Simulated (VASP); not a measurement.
# TaN in VASP: single point with PBE

Aim: the single point of TaN with PBE.

Everything below comes from runs of VASP 6.6.1. Logs are shortened: lines on timing, memory, paths and dates and some standing lists are left out, and cuts for length are marked.

**1. The cell of the first run**

The cell holds a slab with vacuum, 16 atoms: a = 6.244 Å, b = 6.244 Å, c = 24.683 Å, α = 90.00°, β = 90.00°, γ = 120.00°.

**2. Single point, PBE**

Input file INCAR:

```
ALGO = Normal
DIPOL = 0.5 0.5 0.665
EDIFF = 1E-6
ENCUT = 520
GGA = PE
GGA_COMPAT = False
IDIPOL = 3
ISIF = 2
ISMEAR = 1
LASPH = True
LCHARG = False
LDIPOL = True
LREAL = False
LWAVE = False
NBANDS = 78
NELM = 120
NELMDL = -8
PREC = Accurate
SIGMA = 0.1
```

Input file KPOINTS:

```
k-points
0
Gamma
  6 6 1
```

Input file POSCAR:

```
TaN
1.0
    5.4073333126      3.1219253436      0.0000000000
   -5.4073333126      3.1219253436      0.0000000000
    0.0000000000      0.0000000000     24.6828476548
N Ta
8 8
Direct
    1.0000000000      0.6666666667      0.5964581162
    1.0000028912      0.1666691769      0.5964562512
    0.4999996190      0.6666637754      0.5964562512
    0.4999974897      0.1666670477      0.5964562512
    0.3333553333      0.8333458185      0.6889273465
    0.3333333333      0.3333333333      0.6889287255
    0.8333208482      0.8333428481      0.6889273465
    0.8333238185      0.3333113334      0.6889273465
    0.1666619508      0.4999995514      0.6336939663
    0.1666671153     -0.0000042672      0.6336939663
    0.6666709339      0.5000047159      0.6336939663
    0.6666666667      0.0000000000      0.6336766814
    0.5000002565      0.6666670844      0.7399851054
    0.5000001612      0.1666664101      0.7399851054
    1.0000000000      0.6666666667      0.7399852760
    0.9999995823      0.1666665055      0.7399851054
```

Potentials or basis: VASP PAW PBE potentials, release 64 (N, Ta_pv).

The run is started by

```console
$ cat potpaw_PBE.64/N/POTCAR potpaw_PBE.64/Ta_pv/POTCAR > POTCAR
$ mpirun -np 1 vasp_std > vasp.out
```

OUTCAR:

```text
EDIFF = 1E-6
   ENCUT = 520
   GGA = PE
   ISIF = 2
   ISMEAR = 1
   LASPH = True
   LREAL = False
   NELM = 120
   NELMDL = -8
   PREC = Accurate

 ion  position               nearest neighbor table
   1  0.000  0.667  0.596-  10 2.02  11 2.02   9 2.02
   2  0.000  0.167  0.596-  12 2.02   9 2.02  10 2.02
   3  0.500  0.667  0.596-  12 2.02  11 2.02   9 2.02
   4  0.500  0.167  0.596-  12 2.02  10 2.02  11 2.02
   5  0.333  0.833  0.689-  14 2.20  13 2.20  15 2.20  10 2.26   9 2.26  12 2.26
   6  0.333  0.333  0.689-  16 2.20  13 2.20  14 2.20  10 2.26  11 2.26   9 2.26
   7  0.833  0.833  0.689-  13 2.20  16 2.20  15 2.20  11 2.26  10 2.26  12 2.26
   8  0.833  0.333  0.689-  16 2.20  14 2.20  15 2.20   9 2.26  11 2.26  12 2.26
   9  0.167  0.500  0.634-   1 2.02   2 2.02   3 2.02   8 2.26   6 2.26   5 2.26  11 3.12  10 3.12
                            12 3.12  12 3.12  10 3.12  11 3.12  15 3.18  16 3.18  13 3.18
  10  0.167  1.000  0.634-   1 2.02   4 2.02   2 2.02   5 2.26   6 2.26   7 2.26  11 3.12   9 3.12
                            12 3.12  12 3.12  11 3.12   9 3.12  15 3.18  14 3.18  16 3.18
  11  0.667  0.500  0.634-   1 2.02   3 2.02   4 2.02   7 2.26   6 2.26   8 2.26  10 3.12   9 3.12
                            12 3.12  12 3.12  10 3.12   9 3.12  15 3.18  13 3.18  14 3.18
  12  0.667  0.000  0.634-   2 2.02   3 2.02   4 2.02   8 2.26   5 2.26   7 2.26  11 3.12   9 3.12
                            10 3.12  10 3.12   9 3.12  11 3.12  16 3.18  13 3.18  14 3.18
  13  0.500  0.667  0.740-   7 2.20   5 2.20   6 2.20  14 3.12  16 3.12  15 3.12  15 3.12  16 3.12
                            14 3.12  11 3.18   9 3.18  12 3.18
  14  0.500  0.167  0.740-   5 2.20   8 2.20   6 2.20  13 3.12  16 3.12  15 3.12  15 3.12  16 3.12
                            13 3.12  10 3.18  11 3.18  12 3.18
  15  0.000  0.667  0.740-   7 2.20   5 2.20   8 2.20  14 3.12  13 3.12  16 3.12  16 3.12  13 3.12
                            14 3.12  10 3.18  11 3.18   9 3.18
  16  1.000  0.167  0.740-   8 2.20   7 2.20   6 2.20  14 3.12  13 3.12  15 3.12  15 3.12  13 3.12
                            14 3.12   9 3.18  10 3.18  12 3.18

  LATTYP: Found a hexagonal cell.
 ALAT       =     6.2438506872
 C/A-ratio  =     3.9531450848

  Lattice vectors:

 A1 = (   5.4073333126,   3.1219253436,   0.0000000000)
 A2 = (  -5.4073333126,   3.1219253436,   0.0000000000)
 A3 = (   0.0000000000,   0.0000000000,  24.6828476548)

Analysis of symmetry for initial positions (statically):
=====================================================================
 Subroutine PRICEL returns:
 Original cell was already a primitive cell.

 Routine SETGRP: Setting up the symmetry group for a
 hexagonal supercell.

 Subroutine GETGRP returns: Found  6 space group operations
 (whereof  1 operations were pure point group operations)
 out of a pool of 24 trial point group operations.

The static configuration has the point symmetry C_1 .
 The point group associated with its full space group is C_3v.

Analysis of symmetry for dynamics (positions and initial velocities):
=====================================================================
 Subroutine PRICEL returns:
 Original cell was already a primitive cell.

 Routine SETGRP: Setting up the symmetry group for a
 hexagonal supercell.

 Subroutine GETGRP returns: Found  6 space group operations
 (whereof  1 operations were pure point group operations)
 out of a pool of 24 trial point group operations.

The dynamic configuration has the point symmetry C_1 .
 The point group associated with its full space group is C_3v.

 Subroutine INISYM returns: Found  6 space group operations
 (whereof  1 operations are pure point group operations),
 and found     1 'primitive' translations

----------------------------------------------------------------------------------------

                                     Primitive cell

  volume of cell :     833.3567

  direct lattice vectors                    reciprocal lattice vectors
     5.407333313  3.121925344  0.000000000     0.092467020  0.160157577  0.000000000
    -5.407333313  3.121925344  0.000000000    -0.092467020  0.160157577  0.000000000
     0.000000000  0.000000000 24.682847655     0.000000000  0.000000000  0.040513964

  length of vectors
     6.243850687  6.243850687 24.682847655     0.184934041  0.184934041  0.040513964

  position of ions in fractional coordinates (direct lattice)
     0.000000000  0.666666667  0.596458116
     0.000002891  0.166669177  0.596456251
     0.499999619  0.666663775  0.596456251
     0.499997490  0.166667048  0.596456251
     0.333355333  0.833345818  0.688927347
     0.333333333  0.333333333  0.688928725
[... 8 lines left out ...]
     0.000000000  0.666666667  0.739985276
     0.999999582  0.166666505  0.739985105

[... 38 lines left out ...]
     0.000000000  0.000000000  0.000000000

 Subroutine IBZKPT returns following result:
 ===========================================

 Found      7 irreducible k-points:

 Following reciprocal coordinates:
            Coordinates               Weight
  0.000000  0.000000  0.000000      1.000000
  0.166667  0.000000  0.000000      6.000000
  0.333333  0.000000  0.000000      6.000000
  0.500000  0.000000  0.000000      3.000000
  0.166667  0.166667  0.000000      6.000000
  0.333333  0.166667  0.000000     12.000000
  0.333333  0.333333  0.000000      2.000000
   k-points           NKPTS =      7   k-points in BZ     NKDIM =      7   number of bands    NBANDS=     78
   number of dos      NEDOS =    301   number of ions     NIONS =     16
   total plane-waves  NPLWV = 442368
   dimension x,y,z NGX =    48 NGY =   48 NGZ =  192
   dimension x,y,z NGXF=    96 NGYF=   96 NGZF=  384
   ions per type =               8   8
   NGX,Y,Z   is equivalent  to a cutoff of  12.78, 12.78, 12.93 a.u.
   NGXF,Y,Z  is equivalent  to a cutoff of  25.56, 25.56, 25.86 a.u.
 SYSTEM =  unknown system
   PREC   = accura    normal or accurate (medium, high low for compatibility)
   ISTART =      0    job   : 0-new  1-cont  2-samecut
   ICHARG =      2    charge: 1-file 2-atom 10-const
   ISPIN  =      1    spin polarized calculation?
   LNONCOLLINEAR =      F non collinear calculations
   LSORBIT =      F    spin-orbit coupling
   LASPH  =      T    aspherical Exc in radial PAW
   ENCUT  =  520.0 eV  38.22 Ry    6.18 a.u.  11.61 11.61 45.89*2*pi/ulx,y,z
   NELM   =    120;   NELMIN=  2; NELMDL= -8     # of ELM steps
   EDIFF  = 0.1E-05   stopping-criterion for ELM
   LREAL  =      F    real-space projection
   EDIFFG = 0.1E-04   stopping-criterion for IOM
   NSW    =      0    number of steps for IOM
   IBRION =     -1    ionic relax: 0-MD 1-quasi-New 2-CG
   NFREE  =      0    steps in history (QN), initial steepest desc. (CG)
   ISIF   =      2    stress and relaxation
   ISYM   =      2    0-nonsym 1-usesym 2-fastsym
   POTIM  = 0.5000    time-step for ionic-motion
   TEBEG  =    0.0;   TEEND  =   0.0 temperature during run
   PSTRESS=    0.0 pullay stress
   NELECT =     128.0000    total number of electrons
   NUPDOWN=      -1.0000    fix difference up-down
   EMIN   =  10.00;   EMAX   =-10.00  energy-range for DOS
   EFERMI =   0.00;   METHOD = LEGACY
   ISMEAR =     1;   SIGMA  =   0.10  broadening in eV -4-tet -1-fermi 0-gaus
   EFERMI_NEDOS =   21; number of points for ismear=-14 and -15
   IALGO  =     38    algorithm
   IMIX   =      4    mixing-type and parameters
     AMIX     =   0.40;   BMIX     =  1.00
     AMIX_MAG =   1.60;   BMIX_MAG =  1.00
  volume/ion in A,a.u.               =      52.08       351.49
  Fermi-wavevector in a.u.,A,eV,Ry     =   0.876734  1.656787 10.458288  0.768663
  Thomas-Fermi vector in A             =   1.996585
   LORBIT       =      0    0 simple, 1 ext, 2 COOP (PROOUT), +10 PAW based schemes
   GGA     = PE    functional components
   LHFCALC =     F    Hartree Fock is set to
   AEXX    =    0.0000 exact exchange contribution
   IVDW    =     0    specifies the selected vdW correction
   LEPSILON=     F    determine dielectric tensor
   LRPA    =     F    only Hartree local field effects (RPA)
 non-spin polarized calculation
 Methfessel and Paxton  Order N= 1 SIGMA  =   0.10
  energy-cutoff  :      520.00
  volume of cell :      833.36
 maximum number of plane-waves:     22502
 NGX is ok and might be reduce to    48
   NGX = 23   NGY = 23   NGZ = 91

 dipolmoment           0.000000      0.000000      0.547360 electrons x Angstroem

 number of electron     127.9999985 magnetization

 dipolmoment           0.000000      0.000000     -0.145742 electrons x Angstroem

 Free energy of the ion-electron system (eV)
  ---------------------------------------------------
  ext. energy  EPLUGINS =         0.00000000
  ---------------------------------------------------
  free energy    TOTEN  =      -168.01389218 eV

  energy without entropy =     -168.01758365  energy(sigma->0) =     -168.01512267

 E-fermi :  -2.4011     XC(G=0):  -3.6130

 val. band max:       -2.4870043299   @ k =   0.0000   0.0000   0.0000
 cond. band min:      -2.3919691288   @ k =   0.0000   0.0000   0.0000
 fundamental gap:      0.0950352011
 Fermi energy:        -2.4010803709

 k-point     1 :       0.0000    0.0000    0.0000
  band No.  band energies     occupation
      1     -38.7751      2.00000
      2     -38.7750      2.00000
      3     -38.7750      2.00000
      4     -38.4940      2.00000
      5     -38.3509      2.00000
      6     -38.3508      2.00000
[... 542 lines left out ...]
     75      -0.3077      0.00000
     76      -0.3074      0.00000
 [bands above 76 left out]

------------------------ aborting loop because EDIFF is reached ----------------------------------------

 vacuum level on the upper side and lower side of the slab       (xc-potential included)        -0.489         0.281

  FORCE on cell =-STRESS in cart. coord.  units (eV):
  Direction    XX          YY          ZZ          XY          YZ          ZX
  --------------------------------------------------------------------------------------
  -------------------------------------------------------------------------------------
  Total      -11.5109547    -11.5109547      0.6531820      0.0000000      0.0000000      0.0000000
  in kB      -22.1304893    -22.1304893      1.2557810      0.0000000      0.0000000      0.0000000
  external PRESSURE =     -14.3350659 kB  Pullay stress =       0.0000000 kB

 VOLUME and BASIS-vectors are now :
 -----------------------------------------------------------------------------
  energy-cutoff  :      520.00
  volume of cell :      833.36
      direct lattice vectors                 reciprocal lattice vectors
     5.407333313  3.121925344  0.000000000     0.092467020  0.160157577  0.000000000
    -5.407333313  3.121925344  0.000000000    -0.092467020  0.160157577  0.000000000
     0.000000000  0.000000000 24.682847655     0.000000000  0.000000000  0.040513964

 POSITION                                       TOTAL-FORCE (eV/Angst)
 -----------------------------------------------------------------------------------
     -3.60489      2.08128     14.72228         0.000000      0.000000     -0.097779
     -0.90122      0.52034     14.72224         0.000081      0.000141     -0.097875
     -0.90121      3.64224     14.72224         0.000081     -0.000141     -0.097875
      1.80243      2.08128     14.72224        -0.000162     -0.000000     -0.097875
     -2.70362      3.64235     17.00469        -0.000257     -0.000445      0.036937
      0.00000      2.08128     17.00472         0.000000      0.000000      0.037007
[... 8 lines left out ...]
     -3.60489      2.08128     18.26494         0.000000      0.000000      0.023074
      4.50611      3.64224     18.26494         0.000134      0.000233      0.023067
 -----------------------------------------------------------------------------------
    total drift:                                0.000024     -0.060991     -0.001468

  FREE ENERGIE OF THE ION-ELECTRON SYSTEM (eV)
  ---------------------------------------------------
  free  energy   TOTEN  =      -168.0138921843 eV

  energy  without entropy=     -168.0175836488  energy(sigma->0) =     -168.01512267

 vacuum level on the upper side and lower side of the slab         2.406         3.189
```

It took 32 min on 1 thread of Oxide Virtual Turin-like, shared host; peak memory 0.97 GiB.

What came out:

```
Free energy            : -168.0139 eV
Largest force          : 0.098 eV/Å
Band gap on the k mesh : 0.01 eV
```

Forces on the atoms (eV/Å):
```
N    0.000  0.000 -0.098
N    0.000  0.000 -0.098
N    0.000  0.000 -0.098
N    0.000  0.000 -0.098
N    0.000  0.000  0.037
N    0.000  0.000  0.037
N    0.001  0.000  0.037
N    0.000  0.000  0.037
Ta   0.000  0.000  0.038
Ta   0.000  0.000  0.038
Ta   0.000  0.000  0.038
Ta   0.000  0.000  0.038
Ta   0.000  0.000  0.023
Ta   0.000  0.000  0.023
Ta   0.000  0.000  0.023
Ta   0.000  0.000  0.023
```

Levels at points of the mesh, in eV from the valence-band top:
| k point | band 62 | band 63 | band 64 | band 65 | band 66 | band 67 |
| --- | --- | --- | --- | --- | --- | --- |
| (0.00, 0.00, 0.00) | 0.00 | 0.00 | 0.00 | 0.01 | 0.01 | 1.24 |
| (0.50, 0.00, 0.00) | -0.92 | -0.82 | -0.82 | 0.58 | 0.58 | 1.00 |

Caveat: the smearing spreads over this small gap; spin-orbit coupling is left out, which moves the levels of the heavy elements.

The gap in the log of VASP goes by the Fermi energy; the results here count the filled bands.